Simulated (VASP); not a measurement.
Write the native input for VASP 6.6.1 that does the following.

| Quantity | Value |
| --- | --- |
| Task | relaxation of cell and atoms |
| Functional | PBEsol |
| Potentials or basis | VASP PAW PBE potentials, release 64 (Co_sv) |
| Cutoff | 690 eV |
| k mesh | 8 × 8 × 8 |
| Occupations | gaussian, width 0.1 eV |
| Spin | collinear spin, ferromagnetic start |
| Starting moments | [1.91, 1.91] μB |
| Dipole correction | no |
| Further INCAR settings | ALGO = Normal; EDIFF = 1e-07; IBRION = 2; EDIFFG = -0.04; NSW = 90; ISIF = 3 |

The structure of Co lies in POSCAR:

```
Co
1.0
   -2.1687425347      2.1687425347      1.1830890865
    2.1687425347     -2.1687425347      1.1830890865
    2.1687425347      2.1687425347     -1.1830890865
Co
2
Direct
    0.0000000000      0.0000000000      0.0000000000
    0.7500000000      0.2500000000      0.5000000000
```

The input as run:

INCAR

```
SYSTEM = Co
PREC     = Accurate       ! precision mode
ENCUT    = 690            ! plane-wave cutoff, eV
EDIFF    = 1E-7           ! SCF threshold, eV
ISMEAR   = 0              ! smearing method
SIGMA    = 0.1            ! smearing width, eV
LREAL    = .FALSE.        ! projectors in reciprocal space
LASPH    = .TRUE.         ! aspherical terms in the spheres
NELM     = 200            ! most SCF steps
ALGO     = Normal         ! electronic algorithm
ISIF     = 3              ! what is computed and relaxed
LWAVE    = .FALSE.        ! write WAVECAR
LCHARG   = .FALSE.        ! write CHGCAR
ISPIN    = 2              ! spin polarisation
MAGMOM   = 1.91 1.91      ! initial moments
LORBIT   = 11             ! projections on sites
LMAXMIX  = 4              ! l up to which the mixer works
GGA      = PS             ! functional
IBRION   = 2              ! ionic algorithm
NSW      = 90             ! ionic steps
EDIFFG   = -0.04          ! ionic threshold
GGA_COMPAT= .FALSE.      
NELMIN   = 4
```

KPOINTS

```
regular mesh
0
G
  8 8 8
  0 0 0
```

Potentials or basis: VASP PAW PBE potentials, release 64 (Co_sv).

Run with:

```bash
$ cat potpaw_PBE.64/Co_sv/POTCAR > POTCAR
$ mpirun -np 1 vasp_std > vasp.out
```

Results of the run:

```yaml
Relaxed_volume: 11.45 Å³/atom
Relaxed_cell: a = 3.335 Å, b = 3.335 Å, c = 3.335 Å, α = 97.14°, β = 97.14°, γ = 138.72°
Space_group_after_relaxing_to_0.1_Å: I4_1/amd (No. 141)
Energy_gained_by_relaxing: 9.9 meV/atom
Ionic_steps: 4
Pressure_after_relaxing: 0.0 GPa
Net_moment: 3.53 μB per cell
Site_moments: Co +1.78 μB
Valence_electrons_inside_the_program's_atomic_spheres: Co 15.10
```

Caveat: the k points lie up to 0.38 Å⁻¹ apart in the final cell; the PAW data sets were made with another functional, which shifts forces and pressure a little.

Wall time 2.7 min on 1 thread of Intel(R) Xeon(R) 6975P-C (Granite Rapids), on a shared host, peak memory 0.21 GiB.
